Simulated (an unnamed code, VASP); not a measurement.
**SiC: VASP beside the unnamed code**

```
CELL_PARAMETERS angstrom
0.00000 6.22443 0.00000
-5.39051 -3.11221 0.00000
0.00000 0.00000 21.08000
ATOMIC_POSITIONS crystal
Si 0.33333 0.50000 0.64597
Si 0.33322 0.00062 0.64694
Si 0.83385 0.50136 0.64596
Si 0.83248 0.00050 0.64596
C 0.50089 0.33392 0.64743
C 0.49885 0.83296 0.64743
C 0.99989 0.33395 0.64582
C 0.99993 0.83499 0.64742
```

Alike in both runs: task single point; functional PBE; dispersion D3(BJ); k mesh 6 × 6 × 1; occupations gaussian, width 0.04 eV; no spin polarisation.

```csv
,VASP,unnamed code
version,VASP 6.6.1,unnamed code
potentials or method,"VASP PAW PBE potentials, release 64 (Si, C)","scalar-relativistic, plane waves, PAW"
plane-wave cutoff (eV),520,420
valence electrons in the cell,32,32
```

```csv
,VASP,unnamed code,unnamed code less VASP
gap on the k mesh at the Fermi level (eV),2.50,2.51,+0.008
least direct gap on the mesh (eV),2.50,2.51,+0.008
rms of the force components (eV/Å),0.070,0.070,-0.0003
```

Atom by atom the forces differ by 0.000 eV/Å (rms over components). The unnamed code's warnings: structure snapped to symmetry, xc potential rough in thin density.

Time and hardware:

- unnamed code: 2.9 s of wall time on 4 threads of an Intel Xeon 6975P-C (Granite Rapids), started by `dft run input.yaml --threads 4 --pin off --max-ram 10240MiB --backend cpu --events-out ev --progress --plain --runs-dir out`.

Each run was timed once on a host shared with other jobs, which can slow it. A run may also have computed things that aren't shown. The unnamed code was a development build.
